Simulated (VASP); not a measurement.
Set up this calculation in VASP 6.6.1, as the native input.

* Task: relaxation of cell and atoms
* Functional: PBE
* Potentials or basis: VASP PAW PBE potentials, release 64 (V_sv, As, S)
* Cutoff: 600 eV
* k mesh: 4 × 4 × 4
* Occupations: gaussian, width 0.1 eV
* Spin: collinear spin
* Starting moments: [3.08, 0.0, -0.12, -0.12, -0.12] μB
* Dipole correction: no
* Further INCAR settings: ALGO = Normal; EDIFF = 1e-07; IBRION = 2; EDIFFG = -0.04; NSW = 90; ISIF = 3

The structure of VAsS3 lies in POSCAR:

```
VAsS3
1.0
    4.3479833668      0.0000000000      0.0000000000
    0.0000000000      4.3479833668      0.0000000000
    0.0000000000      0.0000000000      4.4024693739
V As S
1 1 3
Direct
    0.0000000000      0.0000000000      0.0000000000
    0.5000000000      0.5000000000      0.5150000000
    0.5000000000      0.5000000000      0.9750000000
    0.0000000000      0.5000000000      0.4850000000
    0.5000000000      0.0000000000      0.4850000000
```

These files were run (other wordings do the same):

INCAR

```
  ALGO = Normal
  EDIFF = 1E-7
  EDIFFG = -0.04
  ENCUT = 600
  GGA = PE
  IBRION = 2
  ISIF = 3
  ISMEAR = 0
  ISPIN = 2
  LASPH = T
  LCHARG = F
  LMAXMIX = 4
  LORBIT = 11
  LREAL = F
  LWAVE = F
  MAGMOM = 3.08 0 -0.12 -0.12 -0.12
  NELM = 150
  NSW = 90
  PREC = Accurate
  SIGMA = 0.1
```

KPOINTS

```
k-points
0
Gamma
  4 4 4
```

Potentials or basis: VASP PAW PBE potentials, release 64 (V_sv, As, S).

Run with:

```bash
$ cat potpaw_PBE.64/V_sv/POTCAR potpaw_PBE.64/As/POTCAR potpaw_PBE.64/S/POTCAR > POTCAR
$ mpirun -np 1 vasp_std > vasp.out
```

It gave:

```
Relaxed volume                                        : 24.17 Å³/atom
Relaxed cell                                          : a = 4.531 Å, b = 4.531 Å, c = 5.888 Å, α = 90.00°, β = 90.00°, γ = 90.00°
Space group after relaxing (to 0.1 Å)                 : P4mm (No. 99)
Energy gained by relaxing                             : 925.1 meV/atom
Ionic steps                                           : 50
Pressure after relaxing                               : -0.1 GPa
Largest force after relaxing                          : 0.040 eV/Å
Net moment                                            : 2.41 μB per cell
Site moments                                          : V +2.28; As +0.01; S -0.01, -0.10 (each value once) μB
Valence electrons inside the program's atomic spheres : V 11.35; As 2.66; S 3.67, 3.70 (each value once)
```

Caveat: the k points lie up to 0.35 Å⁻¹ apart in the final cell; the volume moved by over 15 % at a fixed basis, so the end points are rough.

Wall time 59 min on 1 thread of AMD EPYC 7R13 Processor (Zen 3), on a shared host, peak memory 0.27 GiB.
